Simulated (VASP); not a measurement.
SrTe: single point with r2SCAN+rVV10

SrTe:

```xyz
2
Lattice="0.0000 3.3100 3.3100 3.3100 0.0000 3.3100 3.3100 3.3100 0.0000" Properties=species:S:1:pos:R:3 pbc="T T T"
Sr    0.0000    0.0000    0.0000
Te    3.3100    3.3100    3.3100
```

| Item | Value |
| --- | --- |
| Program | VASP 6.6.1 |
| Task | single point |
| Functional | r2SCAN |
| Dispersion | rVV10 |
| Potentials or basis | VASP PAW PBE potentials, release 64 (Sr_sv, Te) |
| Cutoff | 550 eV |
| k mesh | 6 × 6 × 6 |
| Occupations | gaussian, width 0.1 eV |
| Spin | no spin polarisation |

The pressure is 1.0 GPa and the band gap on the k mesh is 2.00 eV (least direct gap 2.78 eV).

Levels at points of the mesh, in eV from the valence-band top:
| k point | band 5 | band 6 | band 7 | band 8 | band 9 | band 10 | band 11 | band 12 |
| --- | --- | --- | --- | --- | --- | --- | --- | --- |
| (0.00, 0.00, 0.00) | -10.34 | 0.00 | 0.00 | 0.00 | 3.65 | 3.67 | 3.67 | 3.67 |
| (0.50, 0.00, 0.00) | -9.63 | -2.92 | -1.15 | -1.15 | 4.35 | 5.76 | 5.93 | 5.93 |
| (0.50, 0.50, 0.00) | -9.84 | -2.07 | -0.78 | -0.78 | 2.00 | 4.62 | 5.37 | 6.78 |

Run time: 81 s on 1 thread of AMD EPYC 9R45 96-Core Processor (Zen 5) (shared host), peak memory 0.37 GiB.

Caveat: the PAW data sets were made with another functional, which shifts forces and pressure a little; spin-orbit coupling is left out, which moves the levels of the heavy elements. A k mesh can miss the band edges.
